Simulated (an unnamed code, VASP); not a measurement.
Re in VASP and in the unnamed code

The input POSCAR:

```
Re
1.0
    2.7598270443      0.0000000000      0.0000000000
   -1.3799135221      2.3900803304      0.0000000000
    0.0000000000      0.0000000000      4.4572270891
Re
2
Direct
    0.3333333333      0.6666666667      0.2500000000
    0.6666666667      0.3333333333      0.7500000000
```

File INCAR.step1:

```
  ALGO = Normal
  EDIFF = 1E-4
  ENCUT = 520
  GGA = PE
  ISMEAR = 1
  LASPH = T
  LCHARG = F
  LREAL = F
  LWAVE = T
  NBANDS = 14
  NELM = 60
  PREC = Accurate
  SIGMA = 0.2
```

Contents of INCAR.step2:

```
  ALGO = Normal
  EDIFF = 1E-6
  ENCUT = 520
  ISIF = 2
  ISMEAR = 1
  ISTART = 1
  LASPH = T
  LCHARG = F
  LMIXTAU = T
  LREAL = F
  LWAVE = F
  METAGGA = R2SCAN
  NBANDS = 14
  NELM = 60
  PREC = Accurate
  SIGMA = 0.2
```

The input KPOINTS:

```
k-points
0
Gamma
  13 13 7
```

Input for the unnamed code:

```yaml
crystal:
  lattice:
    - [2.7598270443, 0.0, 0.0]
    - [-1.3799135221, 2.3900803304, 0.0]
    - [0.0, 0.0, 4.4572270891]
  atoms:
    - { symbol: Re, position: [0.3333333333, 0.6666666667, 0.25] }
    - { symbol: Re, position: [0.6666666667, 0.3333333333, 0.75] }
hamiltonian:
  xc: r2scan
  pseudopotentials:
    kind: paw
    paw:
      Re: "pseudopotentials/Re.paw"
basis:
  ecutwfc: 500
  fft_grid_basis: typed
kpoints:
  mp_grid: { grid: [13, 13, 7], shift: [0, 0, 0] }
magnetization:
  spin_polarized: false
scf:
  occupations: { method: methfessel_paxton, width: 0.2 }
  lower_state_search: "off"
output:
  stress: true
```

Alike in both runs: task single point; functional r2SCAN; k mesh 13 × 13 × 7; occupations methfessel-paxton of order 1, width 0.2 eV; no spin polarisation.

|  | VASP | unnamed code |
| --- | --- | --- |
| version | VASP 6.6.1 | unnamed code |
| potentials or method | VASP PAW PBE potentials, release 64 (Re) | plane waves (500 eV) with PAW, scalar-relativistic |
| plane-wave cutoff (eV) | 520 | 500 |
| valence electrons in the cell | 14 | 30 |

|  | VASP | unnamed code | unnamed code less VASP |
| --- | --- | --- | --- |
| pressure (GPa) | -0.2 | -0.3 | -0.06 |
| traceless stress, the component that is largest in VASP (GPa) | 0.00 | 0.09 | +0.085 |

VASP's potentials were made for PBE, not for r2SCAN. With one functional, cell and mesh, what is left measures potentials, basis and numerics. VASP's potentials hold 14 valence electrons a cell and the unnamed code's 30, so a difference there can come from the potentials and not from the codes.

Neither program's run includes spin-orbit coupling.

Time and hardware:

- unnamed code: 3.5 s of wall time on 2 threads of an Arm Neoverse V1, started by `dft run input.yaml --threads 2 --pin off --max-ram 5120MiB --backend cpu --events-out ev --progress --plain --runs-dir out`.

Each time is that of a single run on a host shared with other jobs, which can slow it. A run may also have computed things that aren't shown. The unnamed code was a development build.
